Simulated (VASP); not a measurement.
The system is Si2W (MoSi2 type).

```
CELL_PARAMETERS angstrom
-1.55922 1.55922 3.82008
1.55922 -1.55922 3.82008
1.55922 1.55922 -3.82008
ATOMIC_POSITIONS crystal
W 0.00000 0.00000 0.00000
Si 0.33500 0.33500 0.00000
Si 0.66500 0.66500 0.00000
```

- Program: VASP 6.6.1
- Task: relaxation of cell and atoms
- Functional: PBE
- Potentials or basis: VASP PAW PBE potentials, release 64 (W_sv, Si)
- Cutoff: 600 eV
- k mesh: 14 × 14 × 14
- Occupations: fermi-dirac, width 0.1 eV
- Spin: no spin polarisation

At the start: pressure 27.4 GPa; volume 12.38 Å³/atom.

Task: How do energy, volume and symmetry change on relaxing?

Result: Over 11 steps the energy falls by 101.8 meV/atom and the volume is 13.68 Å³/atom (+10.5 %); space group I4/mmm (No. 139, to 0.1 Å) before and after.

Step by step:
| step | energy change (eV) | largest force (eV/Å) | pressure (GPa) | volume (Å³) |
| --- | --- | --- | --- | --- |
| 1 | 0.0000 | 0.3934 | 27.36 | 37.15 |
| 2 | 0.6037 | 0.5556 | -27.60 | 49.72 |
| 3 | -0.3027 | 0.0900 | -1.29 | 41.25 |
| 4 | -0.3037 | 0.0708 | -0.13 | 41.03 |
| 5 | -0.3037 | 0.0642 | 0.32 | 40.95 |
| 6 | -0.3051 | 0.0134 | 0.26 | 41.00 |
| 7 | -0.3052 | 0.0258 | 0.27 | 40.99 |
| 8 | -0.3053 | 0.0114 | -0.33 | 41.10 |
| 9 | -0.3053 | 0.0185 | -0.04 | 41.05 |
| 10 | -0.3053 | 0.0176 | -0.06 | 41.05 |
| 11 | -0.3053 | 0.0024 | -0.01 | 41.04 |

Final structure:
```
W Si
1.0
    -1.61482    1.61482    3.93500
     1.61482   -1.61482    3.93500
     1.61482    1.61482   -3.93500
W Si
1 2
Direct
  0.00000 0.00000 0.00000
  0.33449 0.33449 0.00000
  0.66551 0.66551 0.00000
```

Timing: the PBE cell relaxation behind this (3 atoms in its input) took 13 min on one MPI rank of Intel Xeon Platinum 8488C (Sapphire Rapids). Launch command: `mpirun -np 1 vasp_std > vasp.out`. The host was shared with other jobs, which can slow a run.
